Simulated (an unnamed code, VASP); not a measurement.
Given: the input of a run of VASP 6.6.1 on Ta2S.

The input INCAR:

```
ALGO = Normal
EDIFF = 1E-6
EDIFFG = -0.01
ENCUT = 600
GGA_COMPAT = False
IBRION = 2
ISIF = 3
ISMEAR = -1
LASPH = True
LCHARG = False
LMAXMIX = 4
LORBIT = 11
LREAL = False
LSORBIT = True
LWAVE = False
MAGMOM = 0 0 0 0 0 0 0 0 0
NELM = 100
NSW = 40
PREC = Accurate
SIGMA = 0.05
```

File KPOINTS:

```
k-points
0
Gamma
  7 7 3
```

Contents of POSCAR:

```
Ta2S
1.0
    2.8048100000      0.0000000000      0.0000000000
    0.0000000000      2.8048100000      0.0000000000
    0.0000000000      0.0000000000      7.5337200000
Ta S
2 1
Direct
    0.5000000000      0.5000000000      0.1859300000
    0.5000000000      0.5000000000      0.8140700000
    0.5000000000      0.5000000000      0.5000000000
```

Potentials or basis: VASP PAW LDA potentials, release 64 (Ta_pv, S).

Launch:

```console
$ cat potpaw_LDA.64/Ta_pv/POTCAR potpaw_LDA.64/S/POTCAR > POTCAR
$ mpirun -np 1 vasp_ncl > vasp.out
```

Task: Set up the same calculation for the unnamed code. Potentials there: unnamed-code PAW.

Result: As run (the cutoff follows the program's own potentials):

The input input.yaml:

```yaml
crystal:
  lattice:
    - [2.80481, 0.0, 0.0]
    - [0.0, 2.80481, 0.0]
    - [0.0, 0.0, 7.53372]
  atoms:
    - { symbol: Ta, position: [0.5, 0.5, 0.18593] }
    - { symbol: Ta, position: [0.5, 0.5, 0.81407] }
    - { symbol: S, position: [0.5, 0.5, 0.5] }
hamiltonian:
  xc: lda
  pseudopotentials: { kind: paw_fr }
magnetization:
  noncollinear: true
  spin_orbit: true
kpoints:
  mp_grid: { grid: [7, 7, 3] }
scf:
  occupations: { method: fermi_dirac, width: 0.05 }
output:
  forces: true
  stress: true
  eigenvalues: true
relax:
  f_tol: 0.01
  max_steps: 40
  cell: { stress_tol: 0.05 }
```

Potentials or basis: unnamed-code PAW.

Run with:

```sh
$ dft run input.yaml --threads 2 --pin off --max-ram 5632MiB --backend cpu --events-out ev --progress --plain --runs-dir out
```

Both were run:

|  | VASP | unnamed code | unnamed code less VASP |
| --- | --- | --- | --- |
| relaxed volume (Å³/atom) | 18.42 | 18.37 | -0.054 |
| relaxed cell length with the largest relative difference (Å) | 7.422 | 7.412 | -0.0106 |

LDA's correlation is that of Perdew and Zunger in VASP and of Perdew and Wang (1992) in the unnamed code. VASP's potentials hold 28 valence electrons a cell and the unnamed code's 32, so a difference there can come from the potentials and not from the codes.

Noted on the unnamed code's run: the plane-wave basis is chosen anew once the cell has moved, so the energies of steps on either side of that aren't comparable.

Cost of the runs:

- unnamed code: 26 s of wall time on 2 threads of an Arm Neoverse V2, started by `dft run input.yaml --threads 2 --pin off --max-ram 5632MiB --backend cpu --events-out ev --progress --plain --runs-dir out`.

Each time is that of a single run on a host shared with other jobs, which can slow it. The unnamed code's time covers its whole relaxation, of 7 steps. The unnamed code was a development build.
